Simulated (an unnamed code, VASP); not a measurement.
One calculation of Te, two programs

```
CELL_PARAMETERS angstrom
5.51114 0.00000 0.00000
-2.75557 4.77278 0.00000
0.00000 0.00000 3.24046
ATOMIC_POSITIONS crystal
Te 0.00000 0.00000 0.00000
Te 0.33333 0.66667 0.50000
Te 0.66667 0.33333 0.50000
```

Alike in both runs: task single point; functional revPBE; k mesh 8 × 8 × 11; occupations fermi-dirac, width 0.1 eV; no spin polarisation.

|  | VASP | unnamed code |
| --- | --- | --- |
| version | VASP 6.6.1 | unnamed code |
| potentials or method | VASP PAW PBE potentials, release 64 (Te) | plane waves (420 eV) with PAW, scalar-relativistic |
| plane-wave cutoff (eV) | 500 | 420 |
| valence electrons in the cell | 18 | 48 |

```csv
,VASP,unnamed code,unnamed code less VASP
pressure (GPa),1.9,2.0,+0.11
"traceless stress, the component that is largest in VASP (GPa)",-1.38,-1.38,+0.004
```

VASP's potentials were made for PBE, not for revPBE. VASP's potentials hold 18 valence electrons a cell and the unnamed code's 48, so a difference there can come from the potentials and not from the codes.

Spin-orbit coupling is off throughout.

How long it took:

- unnamed code: 5.7 s of wall time on 2 threads of an Intel Xeon Platinum 8488C (Sapphire Rapids).

Each time is that of a single run on a host shared with other jobs, which can slow it. A run may also have computed things that aren't shown. The unnamed code was a development build. These times show the scale of the cost.
